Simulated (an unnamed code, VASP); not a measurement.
# ZnSnP2 in VASP and in the unnamed code

INCAR

```
SYSTEM = ZnSnP2
PREC = Accurate
ENCUT = 500
EDIFF = 1E-6
ISMEAR = 0
SIGMA = 0.05
LREAL = .FALSE.
LASPH = .TRUE.
NELM = 120
ALGO = Normal
ISIF = 2
LWAVE = .FALSE.
LCHARG = .FALSE.
GGA = PS
NBANDS = 46
GGA_COMPAT = .FALSE.
```

The input KPOINTS:

```
regular mesh
0
G
  8 8 8
  0 0 0
```

The input POSCAR:

```
ZnSnP2
1.0
   -2.7403000000      2.7403000000      5.6407460960
    2.7403000000     -2.7403000000      5.6407460960
    2.7403000000      2.7403000000     -5.6407460960
Zn Sn P
2 2 4
Direct
    0.7500000000      0.2500000000      0.5000000000
    0.0000000000      0.0000000000      0.0000000000
    0.2500000000      0.7500000000      0.5000000000
    0.5000000000      0.5000000000      0.0000000000
    0.3750000000      0.3504879709      0.4754879709
    0.6495120291      0.1250000000      0.0245120291
    0.1004879709      0.6250000000      0.9754879709
    0.8750000000      0.8995120291      0.5245120291
```

Input for the unnamed code:

```yaml
crystal:
  lattice:
    - [-2.7403, 2.7403, 5.640746096]
    - [2.7403, -2.7403, 5.640746096]
    - [2.7403, 2.7403, -5.640746096]
  atoms:
    - { symbol: Zn, position: [0.75, 0.25, 0.5] }
    - { symbol: Zn, position: [0.0, 0.0, 0.0] }
    - { symbol: Sn, position: [0.25, 0.75, 0.5] }
    - { symbol: Sn, position: [0.5, 0.5, 0.0] }
    - { symbol: P, position: [0.375, 0.3504879709, 0.4754879709] }
    - { symbol: P, position: [0.6495120291, 0.125, 0.0245120291] }
    - { symbol: P, position: [0.1004879709, 0.625, 0.9754879709] }
    - { symbol: P, position: [0.875, 0.8995120291, 0.5245120291] }
basis:
  ecutwfc: 520.0
kpoints:
  mp_grid: { grid: [8, 8, 8] }
hamiltonian:
  xc: pbesol
scf:
  occupations: { method: gaussian, width: 0.05 }
output:
  forces: true
  stress: true
  eigenvalues: true
```

Alike in both runs: task single point; functional PBEsol; k mesh 8 × 8 × 8; occupations gaussian, width 0.05 eV; no spin polarisation.

|  | VASP | unnamed code |
| --- | --- | --- |
| version | VASP 6.6.1 | unnamed code |
| potentials or method | VASP PAW PBE potentials, release 64 (Zn, Sn_d, P) | scalar-relativistic, plane waves, PAW |
| plane-wave cutoff (eV) | 500 | 520 |
| valence electrons in the cell | 72 | 72 |

```tsv
	VASP	unnamed code	unnamed code less VASP
gap on the k mesh at the Fermi level (eV)	1.02	1.01	-0.015
least direct gap on the mesh (eV)	1.02	1.01	-0.015
pressure (GPa)	4.3	4.2	-0.09
traceless stress, the component that is largest in VASP (GPa)	-1.01	-1.02	-0.009
rms of the force components (eV/Å)	0.052	0.063	+0.0110
```

VASP's potentials were made for PBE, not for PBEsol. Atom by atom the forces differ by 0.011 eV/Å (rms over components). The functional is the same, so the differences come from potentials, cutoffs and numerics.

Time and hardware:

|  | VASP | unnamed code |
| --- | --- | --- |
| wall time | not given | 18 s |
| run on | 1 core | 2 threads |
| processor | Intel Xeon 6975P-C (Granite Rapids) | Intel Xeon 6975P-C (Granite Rapids) |
| launch command | `mpirun -np 1 vasp_std > vasp.out` | `dft run input.yaml --threads 2 --pin off --max-ram 4096MiB --backend cpu --events-out ev --progress --plain --runs-dir out` |

Each run was timed once on a host shared with other jobs, which can slow it. A time includes anything else that the run computed. The unnamed code was a development build. These times show the scale of the cost.
